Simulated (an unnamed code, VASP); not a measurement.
## Two plane-wave programs on Ge

POSCAR

```
Ge
1.0
   -2.6033005382      2.6033005382      1.4232407679
    2.6033005382     -2.6033005382      1.4232407679
    2.6033005382      2.6033005382     -1.4232407679
Ge
2
Direct
    0.2500000000      0.7500000000      0.5000000000
    0.5000000000      0.5000000000      0.0000000000
```

INCAR.step1

```
PREC     = Accurate       # precision mode
ENCUT    = 520            # plane-wave cutoff, eV
ISMEAR   = 0              # smearing method
SIGMA    = 0.1            # smearing width, eV
LREAL    = False          # projectors in reciprocal space
LASPH    = True           # aspherical terms in the spheres
NELM     = 100            # most SCF steps
NBANDS   = 21             # bands
GGA      = PE             # functional
ALGO     = Normal         # electronic algorithm
EDIFF    = 1E-4           # SCF threshold, eV
LWAVE    = True           # write WAVECAR
LCHARG   = False          # write CHGCAR
```

INCAR.step2

```
PREC     = Accurate       # precision mode
ENCUT    = 520            # plane-wave cutoff, eV
EDIFF    = 1E-6           # SCF threshold, eV
ISMEAR   = 0              # smearing method
SIGMA    = 0.1            # smearing width, eV
LREAL    = False          # projectors in reciprocal space
LASPH    = True           # aspherical terms in the spheres
NELM     = 100            # most SCF steps
ALGO     = Normal         # electronic algorithm
ISIF     = 2              # what is computed and relaxed
LWAVE    = False          # write WAVECAR
LCHARG   = True           # write CHGCAR
METAGGA  = R2SCAN         # meta-GGA
LMIXTAU  = True         
LELF     = True           # ELF
LVHAR    = True         
NBANDS   = 21             # bands
ISTART   = 1
```

KPOINTS

```
Automatic mesh
0
Gamma
  16 16 16
```

Input for the unnamed code:

```yaml
crystal:
  lattice:
    - [-2.6033005382, 2.6033005382, 1.4232407679]
    - [2.6033005382, -2.6033005382, 1.4232407679]
    - [2.6033005382, 2.6033005382, -1.4232407679]
  atoms:
    - { symbol: Ge, position: [0.25, 0.75, 0.5] }
    - { symbol: Ge, position: [0.5, 0.5, 0.0] }
basis:
  ecutwfc: 500
kpoints:
  mp_grid: { grid: [16, 16, 16] }
  band_path:
    path:
      - [[0.0, 0.0, 0.0], [0.0, 0.0, 0.5], [-0.5, 0.5, 0.5], [0.0, 0.0, 0.0], [0.32472194, 0.32472194, -0.32472194]]
      - [[-0.32472194, 0.67527806, 0.32472194], [-0.5, 0.5, 0.5]]
      - [[0.0, 0.0, 0.5], [0.25, 0.25, 0.25], [0.0, 0.5, 0.0], [0.0, 0.0, 0.0]]
    npoints: 14
hamiltonian:
  xc: r2scan
scf:
  occupations: { method: gaussian, width: 0.1 }
  n_extra_bands: 6
output:
  forces: true
  stress: true
  eigenvalues: true
  populations: true
  dos: { projected: true, de: 0.02, nscf_kmesh: { grid: [24, 24, 24] } }
  bader: true
  write_density: true
  write_potential: true
  elf: true
  volumetric_format: npy
```

Alike in both runs: task single point; functional r2SCAN; k mesh 16 × 16 × 16; occupations gaussian, width 0.1 eV; no spin polarisation.

|  | VASP | unnamed code |
| --- | --- | --- |
| version | VASP 6.6.1 | unnamed code |
| potentials or method | VASP PAW PBE potentials, release 64 (Ge_d) | scalar-relativistic, plane waves, PAW |
| plane-wave cutoff (eV) | 520 | 500 |
| valence electrons in the cell | 28 | 28 |

The unnamed code gave:

* gap on the k mesh at the Fermi level (eV): none
* pressure (GPa): -2.4
* traceless stress, the component that is largest in VASP (GPa): 0.25

Question: Estimate VASP's values.

Answer: gap on the k mesh at the Fermi level (eV): none; pressure (GPa): -2.6; traceless stress, the component that is largest in VASP (GPa): 0.22.

VASP's potentials were made for PBE, not for r2SCAN. A gap of «none» marks a metal or a gap that the smearing closes.

Run times:

- unnamed code: 91 s of wall time on 1 thread of an Arm Neoverse V1, started by `dft run input.yaml --threads 1 --pin off --max-ram 2560MiB --backend cpu --events-out ev --progress --plain --runs-dir out`.

Each run was timed once on a host shared with other jobs, which can slow it. A time includes anything else that the run computed. The unnamed code was a development build.
